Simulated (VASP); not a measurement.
Here is a VASP 6.6.1 calculation.

The input INCAR:

```
SYSTEM = CdO
PREC = Accurate ; ENCUT = 700
EDIFF = 1E-6 ; ISMEAR = -1
SIGMA = 0.1 ; LREAL = .False.
LASPH = .True. ; NELM = 120
ALGO = Normal ; ISIF = 2
LWAVE = .False. ; LCHARG = .False.
GGA = CA ; NBANDS = 20
GGA_COMPAT = .False.
```

Contents of KPOINTS:

```
Automatic mesh
0
Gamma
  6 6 6
  0 0 0
```

File POSCAR:

```
CdO
1.0
    3.3226950000      0.0000000000      0.0000000000
    1.6613475000      2.8775382790      0.0000000000
    1.6613475000      0.9591794263      2.7129691070
Cd O
1 1
Direct
    0.0000000000      0.0000000000      0.0000000000
    0.5000000000      0.5000000000      0.5000000000
```

Potentials or basis: VASP PAW LDA potentials, release 64 (Cd_sv_GW, O).

Launch:

```bash
$ cat potpaw_LDA.64/Cd_sv_GW/POTCAR potpaw_LDA.64/O/POTCAR > POTCAR
$ mpirun -np 1 vasp_std > vasp.out
```

(1) Predict the band gap on the k mesh.

(2) Predict the pressure.

Answers

(1) zero (bands 13 and 14 overlap by 0.50 eV).

(2) -5.9 GPa.

Caveat: the k points lie up to 0.39 Å⁻¹ apart; semilocal functionals underestimate gaps, and a narrow one can read as zero.

Run time: the LDA single point behind this (2 atoms in its input) took 14 s on one MPI rank of Intel Xeon Platinum 8488C (Sapphire Rapids). The host was shared with other jobs, which can slow a run.
